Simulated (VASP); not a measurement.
## Mg7Se: single point with PBE

Mg7Se:

```
Mg Se
1.0
     6.63986    0.00000    0.00000
     0.00000    6.63986    0.00000
     0.00000    0.00000    6.63986
Mg Se
7 1
Direct
  0.22092 0.22092 0.22092
  0.00000 0.50000 0.50000
  0.50000 0.50000 0.00000
  0.50000 0.00000 0.50000
  0.77908 0.22092 0.77908
  0.77908 0.77908 0.22092
  0.22092 0.77908 0.77908
  0.00000 0.00000 0.00000
```

The cell was generated, and may not be a known phase.

```
Program                : VASP 6.6.1
Task                   : single point
Functional             : PBE
Potentials or basis    : VASP PAW PBE potentials, release 64 (Mg, Se)
Cutoff                 : 600 eV
k mesh                 : 3 × 3 × 3
Occupations            : gaussian, width 0.2 eV
Spin                   : no spin polarisation
Dipole correction      : no
Further INCAR settings : ALGO = Normal; EDIFF = 1e-06; NBANDS = 20
```

- Pressure: 0.4 GPa
- Largest force: 0.055 eV/Å
- Band gap on the k mesh: zero (bands 10 and 11 overlap by 0.23 eV)

Forces in eV/Å, atoms in the order of the input:
```
Mg  -0.032 -0.032 -0.032
Mg   0.000  0.000  0.000
Mg   0.000  0.000  0.000
Mg   0.000  0.000  0.000
Mg   0.032 -0.032  0.032
Mg   0.032  0.032 -0.032
Mg  -0.032  0.032  0.032
Se   0.000  0.000  0.000
```

Levels at points of the mesh, in eV from the Fermi level:
| k point | band 6 | band 7 | band 8 | band 9 | band 10 | band 11 | band 12 | band 13 |
| --- | --- | --- | --- | --- | --- | --- | --- | --- |
| (0.00, 0.00, 0.00) | -1.75 | -1.75 | -0.69 | -0.69 | -0.69 | 1.28 | 1.28 | 1.28 |

Run time: 61 s on 1 thread of Intel Xeon 8481C, with other jobs on the host, peak memory 0.4 GiB.

Caveat: semilocal functionals underestimate gaps, and a narrow one can read as zero.
